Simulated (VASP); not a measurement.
# AlO4 (I4/m) in VASP: notebook, part 2 of 2

VASP 6.6.1. The steps go on from the part before.

## Step 4: Relaxation of cell and atoms, PBE, collinear spin, ferromagnetic start

INCAR reads:

```
SYSTEM = AlO4
ALGO = Normal
EDIFF = 1E-7
EDIFFG = -0.04
ENCUT = 600
GGA = PE
IBRION = 2
ISIF = 3
ISMEAR = 0
ISPIN = 2
LASPH = .TRUE.
LCHARG = .FALSE.
LORBIT = 11
LREAL = .FALSE.
LWAVE = .FALSE.
MAGMOM = 0 1 1 1 1
NELM = 150
NSW = 90
PREC = Accurate
SIGMA = 0.1
```

KPOINTS reads:

```
k-points
0
G
  6 6 6
  0 0 0
```

POSCAR reads:

```
AlO4
1.0
   -2.6538763900      2.6538763900      1.6474232200
    2.6538763900     -2.6538763900      1.6474232200
    2.6538763900      2.6538763900     -1.6474232200
Al O
1 4
Direct
    0.0000000000      0.0000000000      0.0000000000
    0.1997231400      0.3999603200      0.5996834600
    0.8002768600      0.6000396800      0.4003165400
    0.3999603200      0.8002768600      0.2002371800
    0.6000396800      0.1997231400      0.7997628200
```

Potentials or basis: VASP PAW PBE potentials, release 64 (Al, O).

The run is started by

```sh
$ cat potpaw_PBE.64/Al/POTCAR potpaw_PBE.64/O/POTCAR > POTCAR
$ mpirun -np 1 vasp_std > vasp.out
```

OUTCAR:

```text
SYSTEM = AlO4
   EDIFF = 1E-7
   EDIFFG = -0.04
   ENCUT = 600
   GGA = PE
   IBRION = 2
   ISIF = 3
   ISMEAR = 0
   ISPIN = 2
   LASPH = .TRUE.
   LORBIT = 11
   LREAL = .FALSE.
   NELM = 150
   NSW = 90
   PREC = Accurate

 ion  position               nearest neighbor table
   1  0.000  0.000  0.000-   2 2.35   3 2.35   3 2.35   4 2.35   5 2.35   2 2.35   4 2.35   5 2.35
                             3 2.37   2 2.37   4 2.37   5 2.37
   2  0.200  0.400  0.600-   1 2.35   1 2.35   1 2.37
   3  0.800  0.600  0.400-   1 2.35   1 2.35   1 2.37
   4  0.400  0.800  0.200-   1 2.35   1 2.35   1 2.37
   5  0.600  0.200  0.800-   1 2.35   1 2.35   1 2.37

  LATTYP: Found a body centered tetragonal cell.
 ALAT       =     5.3077527800
 C/A-ratio  =     0.6207610973

  Lattice vectors:

 A1 = (  -2.6538763900,   2.6538763900,   1.6474232200)
 A2 = (   2.6538763900,  -2.6538763900,   1.6474232200)
 A3 = (   2.6538763900,   2.6538763900,  -1.6474232200)

Analysis of symmetry for initial positions (statically):
=====================================================================
 Subroutine PRICEL returns:
 Original cell was already a primitive cell.

 Routine SETGRP: Setting up the symmetry group for a
 body centered tetragonal supercell.

 Subroutine GETGRP returns: Found  8 space group operations
 (whereof  8 operations were pure point group operations)
 out of a pool of 16 trial point group operations.

The static configuration has the point symmetry C_4h.

Analysis of symmetry for dynamics (positions and initial velocities):
=====================================================================
 Subroutine PRICEL returns:
 Original cell was already a primitive cell.

 Routine SETGRP: Setting up the symmetry group for a
 body centered tetragonal supercell.

 Subroutine GETGRP returns: Found  8 space group operations
 (whereof  8 operations were pure point group operations)
 out of a pool of 16 trial point group operations.

The dynamic configuration has the point symmetry C_4h.

Analysis of structural, dynamic, and magnetic symmetry:
=====================================================================
 Subroutine PRICEL returns:
 Original cell was already a primitive cell.

 Routine SETGRP: Setting up the symmetry group for a
 body centered tetragonal supercell.

 Subroutine GETGRP returns: Found  8 space group operations
 (whereof  8 operations were pure point group operations)
 out of a pool of 16 trial point group operations.

The overall configuration has the point symmetry C_4h.

 Subroutine INISYM returns: Found  8 space group operations
 (whereof  8 operations are pure point group operations),
 and found     1 'primitive' translations

----------------------------------------------------------------------------------------

                                     Primitive cell

  volume of cell :      46.4116

  direct lattice vectors                    reciprocal lattice vectors
    -2.653876390  2.653876390  1.647423220     0.000000000  0.188403651  0.303504281
     2.653876390 -2.653876390  1.647423220     0.188403651  0.000000000  0.303504281
     2.653876390  2.653876390 -1.647423220     0.188403651  0.188403651  0.000000000

  length of vectors
[... 98 lines left out ...]
   PSTRESS=    0.0 pullay stress
   NELECT =      27.0000    total number of electrons
   NUPDOWN=      -1.0000    fix difference up-down
   EMIN   =  10.00;   EMAX   =-10.00  energy-range for DOS
   EFERMI =   0.00;   METHOD = LEGACY
   ISMEAR =     0;   SIGMA  =   0.10  broadening in eV -4-tet -1-fermi 0-gaus
   EFERMI_NEDOS =   21; number of points for ismear=-14 and -15
   IALGO  =     38    algorithm
   IMIX   =      4    mixing-type and parameters
     AMIX     =   0.40;   BMIX     =  1.00
     AMIX_MAG =   1.60;   BMIX_MAG =  1.00
  volume/ion in A,a.u.               =       9.28        62.64
  Fermi-wavevector in a.u.,A,eV,Ry     =   1.366639  2.582574 25.411641  1.867703
  Thomas-Fermi vector in A             =   2.492762
   LORBIT       =     11    0 simple, 1 ext, 2 COOP (PROOUT), +10 PAW based schemes
   GGA     = PE    functional components
   LHFCALC =     F    Hartree Fock is set to
   AEXX    =    0.0000 exact exchange contribution
   IVDW    =     0    specifies the selected vdW correction
   LEPSILON=     F    determine dielectric tensor
   LRPA    =     F    only Hartree local field effects (RPA)
 conjugate gradient relaxation of ions
 spin polarized calculation
 Gauss-broadening in eV      SIGMA  =   0.10
  energy-cutoff  :      600.00
  volume of cell :       46.41
 maximum number of plane-waves:      1567
 NGX is ok and might be reduce to    36

--------------------------------------- Ionic step        1  -------------------------------------------

 number of electron      27.0000001 magnetization       5.0001419

 Free energy of the ion-electron system (eV)
  ---------------------------------------------------
  ext. energy  EPLUGINS =         0.00000000
  ---------------------------------------------------
  free energy    TOTEN  =       -21.39821949 eV

  energy without entropy =      -21.39068978  energy(sigma->0) =      -21.39445464

------------------------ aborting loop because EDIFF is reached ----------------------------------------

  FORCE on cell =-STRESS in cart. coord.  units (eV):
  Direction    XX          YY          ZZ          XY          YZ          ZX
  --------------------------------------------------------------------------------------
  -------------------------------------------------------------------------------------
  Total       -2.4540985     -2.4540985     -1.5414287      0.0000004      0.0000000      0.0000000
  in kB      -84.7180638    -84.7180638    -53.2117405      0.0000154      0.0000000      0.0000000
  external PRESSURE =     -74.2159561 kB  Pullay stress =       0.0000000 kB
[... 98 lines left out ...]
  FREE ENERGIE OF THE ION-ELECTRON SYSTEM (eV)
  ---------------------------------------------------
  free  energy   TOTEN  =       -21.8109507251 eV

  energy  without entropy=      -21.8018660593  energy(sigma->0) =      -21.80640839

 E-fermi :   1.9034     XC(G=0): -10.2039

 val. band max:        1.9017886304   @ k =   0.1667   0.0000  -0.0000
 cond. band min:       1.9172642106   @ k =  -0.3333   0.5000   0.1667
 fundamental gap:      0.0154755802
 Fermi energy:         1.9033620068

 spin component 1

 k-point     1 :       0.0000    0.0000    0.0000
  band No.  band energies     occupation
      1     -19.1695      1.00000
      2     -15.9935      1.00000
      3     -15.9935      1.00000
      4     -14.8814      1.00000
      5      -5.1061      1.00000
      6      -3.7782      1.00000
[... 1049 lines left out ...]
     18      13.5555      0.00000
     19      14.8362      0.00000

 [... further k-points ...]

[... ionic steps 4 to 36 ...]

--------------------------------------- Ionic step       37  -------------------------------------------

 number of electron      27.0000001 magnetization       2.9825347

------------------------ aborting loop because EDIFF is reached ----------------------------------------
[... 73 lines left out ...]
--------------------------------------- Ionic step       39  -------------------------------------------

 number of electron      27.0000005 magnetization       2.9961826

 Free energy of the ion-electron system (eV)
  ---------------------------------------------------
  ext. energy  EPLUGINS =         0.00000000
  ---------------------------------------------------
  free energy    TOTEN  =       -24.54310462 eV

  energy without entropy =      -24.53364054  energy(sigma->0) =      -24.53837258

 E-fermi :   1.1171     XC(G=0):  -9.5480

 val. band max:        1.1142699407   @ k =   0.0000   0.0000   0.0000
 cond. band min:       1.1233814149   @ k =  -0.1667   0.1667   0.0000
 fundamental gap:      0.0091114742
 Fermi energy:         1.1171249275

 spin component 1

 k-point     1 :       0.0000    0.0000    0.0000
  band No.  band energies     occupation
      1     -19.9621      1.00000
      2     -17.0742      1.00000
      3     -17.0742      1.00000
      4     -14.9808      1.00000
      5      -5.6534      1.00000
      6      -4.8595      1.00000
[... 1083 lines left out ...]
  FREE ENERGIE OF THE ION-ELECTRON SYSTEM (eV)
  ---------------------------------------------------
  free  energy   TOTEN  =       -24.5431046177 eV

  energy  without entropy=      -24.5336405363  energy(sigma->0) =      -24.53837258

 reached required accuracy - stopping structural energy minimisation

 total charge

# of ion       s       p       d       tot
------------------------------------------
    1        0.285   0.363   0.000   0.648
    2        1.628   3.192   0.000   4.821
    3        1.628   3.192   0.000   4.821
    4        1.628   3.192   0.000   4.821
    5        1.628   3.192   0.000   4.821
--------------------------------------------------
tot          6.799  13.131   0.000  19.930

 magnetization (x)

# of ion       s       p       d       tot
------------------------------------------
    1       -0.014  -0.015   0.000  -0.029
    2        0.011   0.634   0.000   0.645
    3        0.011   0.634   0.000   0.645
    4        0.011   0.634   0.000   0.645
    5        0.011   0.634   0.000   0.645
--------------------------------------------------
tot          0.029   2.523   0.000   2.551
```

OSZICAR:

```text
N       E                     dE             d eps       ncg     rms          rms(c)
DAV:   1     0.140198816425E+03    0.14020E+03   -0.15696E+04  2768   0.147E+03
DAV:   2    -0.143037399048E+02   -0.15450E+03   -0.14982E+03  3731   0.293E+02
DAV:   3    -0.221198350617E+02   -0.78161E+01   -0.76185E+01  3008   0.642E+01
[... 455 lines left out ...]
DAV:   6    -0.245431002940E+02   -0.23544E-04   -0.24752E-05  3093   0.560E-02    0.162E-02
DAV:   7    -0.245431048276E+02   -0.45336E-05   -0.40310E-06  2971   0.192E-02    0.763E-03
DAV:   8    -0.245431045101E+02    0.31746E-06   -0.79372E-07  3027   0.879E-03    0.195E-03
DAV:   9    -0.245431046433E+02   -0.13315E-06   -0.13817E-07  1863   0.346E-03    0.895E-04
DAV:  10    -0.245431046177E+02    0.25577E-07   -0.34233E-08  1872   0.162E-03
  39 F= -.24543105E+02 E0= -.24538373E+02  d E =-.725833E-02  mag=     2.9962
```

CONTCAR:

```text
AlO4
   1.00000000000000
    -3.2148713045280344    3.2148722866517230    1.4137862672124981
     3.2148713045280344   -3.2148722866517230    1.4137862672124981
     3.2148722866517230    3.2148713045280335   -1.4137862672124981
  Al              O
     1     4
Direct
     1.0000000000000000    0.0000000000000000    1.0000000000000000
     0.2924423102480339    0.4420940002700545    0.7345363105180884
     0.7075576897519662    0.5579059997299453    0.2654636894819115
     0.4420940002700545    0.7075576897519662    0.1496516900220278
     0.5579059997299453    0.2924423102480340    0.8503483099779721

  0.00000000E+00  0.00000000E+00  0.00000000E+00
  0.00000000E+00  0.00000000E+00  0.00000000E+00
  0.00000000E+00  0.00000000E+00  0.00000000E+00
  0.00000000E+00  0.00000000E+00  0.00000000E+00
  0.00000000E+00  0.00000000E+00  0.00000000E+00
```

Wall time 42 min (1 thread of AMD EPYC 7R13 (Zen 3), shared host); peak memory 0.24 GiB.

Results:

```yaml
Free_energy: -24.5431 eV
Relaxed_volume: 11.69 Å³/atom
Relaxed_cell: a = 4.761 Å, b = 4.761 Å, c = 4.761 Å, α = 95.06°, β = 95.06°, γ = 145.45°
Space_group_after_relaxing_to_0.1_Å: I4/m (No. 87)
Energy_gained_by_relaxing: 629.0 meV/atom
Ionic_steps: 39
Pressure_after_relaxing: 0.2 GPa
Largest_force_after_relaxing: 0.031 eV/Å
Band_gap_on_the_k_mesh: zero (filled and empty bands overlap)
Net_moment: 3.00 μB per cell
Site_moments: Al -0.03; O +0.65 μB
Valence_electrons_inside_the_program's_atomic_spheres: Al 0.65; O 4.82
```

Forces in eV/Å, atoms in the order of the input:
```
Al   0.000  0.000  0.000
O    0.020 -0.024  0.000
O   -0.020  0.024  0.000
O    0.024  0.020  0.000
O   -0.024 -0.020  0.000
```

The path:
| step | energy change (eV) | largest force (eV/Å) | pressure (GPa) | volume (Å³) |
| --- | --- | --- | --- | --- |
| 1 | 0.0000 | 1.4305 | -7.42 | 46.41 |
| 2 | -0.3725 | 0.8038 | 1.63 | 43.58 |
| 3 | -0.4127 | 0.4456 | 7.37 | 42.36 |
| 4 | -0.5358 | 0.2790 | 2.66 | 44.13 |
| 5 | -0.5756 | 0.3266 | -0.77 | 45.98 |
| 6 | -0.6845 | 0.6582 | -0.28 | 46.39 |
| 7 | -1.3167 | 1.8182 | -2.85 | 47.43 |
| 8 | -2.4466 | 0.9347 | 9.31 | 48.45 |
| 9 | -2.4579 | 1.0554 | 8.03 | 48.43 |
| 10 | -2.4792 | 0.9742 | 8.51 | 48.68 |
| 11 | -2.5165 | 0.7248 | 10.30 | 49.41 |
| 12 | -2.5197 | 0.6124 | 11.20 | 49.73 |
| 13 | -2.5716 | 0.5942 | 10.58 | 50.23 |
| 14 | -2.7130 | 0.5197 | 8.90 | 51.73 |
| 15 | -2.9289 | 0.3264 | 5.83 | 54.81 |
| 16 | -3.0614 | 0.3902 | 1.34 | 61.35 |
| 17 | -3.0663 | 0.3157 | 1.85 | 60.41 |
| 18 | -3.0763 | 0.1618 | 0.43 | 60.58 |
| 19 | -3.0791 | 0.1503 | -0.82 | 60.73 |
| 20 | -3.0838 | 0.1415 | -0.72 | 60.58 |
| 21 | -3.0913 | 0.1327 | -0.47 | 60.14 |
| 22 | -3.0916 | 0.1354 | -0.41 | 60.02 |
| 23 | -3.0961 | 0.1353 | -0.09 | 59.70 |
| 24 | -3.1062 | 0.1417 | 0.86 | 58.78 |
| 25 | -3.1103 | 0.1635 | 2.75 | 56.95 |
| 26 | -3.1112 | 0.1579 | 2.24 | 57.45 |
| 27 | -3.1138 | 0.1221 | 1.93 | 57.43 |
| 28 | -3.1187 | 0.1064 | 1.00 | 57.36 |
| 29 | -3.1152 | 0.3519 | -0.85 | 57.24 |
| 30 | -3.1195 | 0.1684 | 0.44 | 57.33 |
| 31 | -3.1213 | 0.1623 | 0.37 | 57.38 |
| 32 | -3.1256 | 0.1450 | 0.16 | 57.54 |
| 33 | -3.1305 | 0.1136 | -0.24 | 57.85 |
| 34 | -3.1272 | 0.0614 | -1.11 | 58.47 |
| 35 | -3.1313 | 0.0963 | -0.49 | 58.03 |
| 36 | -3.1349 | 0.0454 | 0.08 | 57.98 |
| 37 | -3.1376 | 0.1457 | 1.14 | 57.90 |
| 38 | -3.1403 | 0.1163 | 0.92 | 58.03 |
| 39 | -3.1449 | 0.0312 | 0.23 | 58.45 |

Final structure:
```xyz
5
Lattice="-3.2149 3.2149 1.4138 3.2149 -3.2149 1.4138 3.2149 3.2149 -1.4138" Properties=species:S:1:pos:R:3 pbc="T T T"
Al    0.0000    6.4297    0.0000
O     2.8426    1.8803    0.0000
O     0.3723    1.3345    1.4138
O     1.3345   -0.3723    1.4138
O     1.8803    3.5872    0.0000
```

Caveat: the k points lie up to 0.40 Å⁻¹ apart in the final cell; the volume moved by over 15 % at a fixed basis, so the end points are rough.

## Step 5: Overview

```tsv
task	spin	cell	cutoff (eV)	gap on the mesh (eV)	pressure (GPa)	moment (μB)	largest force (eV/Å)
single point	off	as given	520	none	-17.7	-	1.19
single point	collinear, ferromagnetic start	as given	520	none	-7.3	5.00	1.43
relaxation of cell and atoms	collinear, ferromagnetic start	relaxed	600	none	0.2	3.00	0.03
```

Alike in all rows: level PBE; potentials or basis VASP PAW PBE potentials, release 64 (Al, O); k mesh 6 × 6 × 6; smearing gaussian 0.1 eV.

Caveats: all runs use coarse meshes; an odd number of electrons without spin polarisation forces a metal (at least some runs); a magnetic or distorted state may lie lower (at least some runs); forces of over 1 eV/Å act on the atoms, so gaps and moduli don't describe the material at rest (at least some runs); the volume moved by over 15 % at a fixed basis, so the end points are rough (at least some runs).

Total energies depend on the potentials used, so only differences within one code and one set of settings carry meaning.

The gap in the log of VASP goes by the Fermi energy; the results here count the filled bands.